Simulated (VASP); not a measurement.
Runs of VASP 6.6.1 on CoO. The structure is that of space group P6_3mc (No. 186), or close to it. The cells are those of the table. 

```tsv
cell	gap on the mesh (eV)	pressure (GPa)	moment (μB)	largest force (eV/Å)
a = 3.271, b = 3.271, c = 5.348 Å, angles 90.0, 90.0, 120.0°, 4 atoms	0.05	(b)	0.00	0.13
a = 3.208, b = 3.208, c = 5.246 Å, angles 90.0, 90.0, 120.0°, 4 atoms	none	-10.9	0.00	0.13
a = 3.176, b = 3.176, c = 5.194 Å, angles 90.0, 90.0, 120.0°, 4 atoms	none	-7.8	0.00	0.11
a = 3.143, b = 3.143, c = 5.140 Å, angles 90.0, 90.0, 120.0°, 4 atoms	none	(a)	0.00	0.06
a = 3.240, b = 3.240, c = 5.298 Å, angles 90.0, 90.0, 120.0°, 4 atoms	-	-13.5	0.00	0.14
```

Alike in all rows: task single point; level PBEsol; potentials or basis VASP PAW PBE potentials, release 64 (Co, O); spin collinear, antiferromagnetic start; k mesh 8 × 8 × 5; cutoff (eV) 520; smearing methfessel-paxton 0.15 eV.

Problem. Estimate the missing entries.

Solution. (a) -4.4; (b) -15.8.

Caveats: the cell stands under tension; the PAW data sets were made with another functional, which shifts forces and pressure a little; semilocal functionals often make such compounds metallic where correlation or magnetic order opens a gap, which also shifts bond lengths (at least some runs); an odd mesh through Γ misses points on the zone boundary, where band edges can lie (at least some runs).

A gap of «none» marks levels without a gap at the run's occupations.

Run times: 5 timed runs behind this (PBEsol single point; inputs of 4 atoms) took 1.7 to 2.6 min of wall time each (median 2 min), on one MPI rank of Intel Xeon 8259CL. Launch command: `mpirun -np 1 vasp_std > vasp.out`. The hosts were shared, so the times are rough.
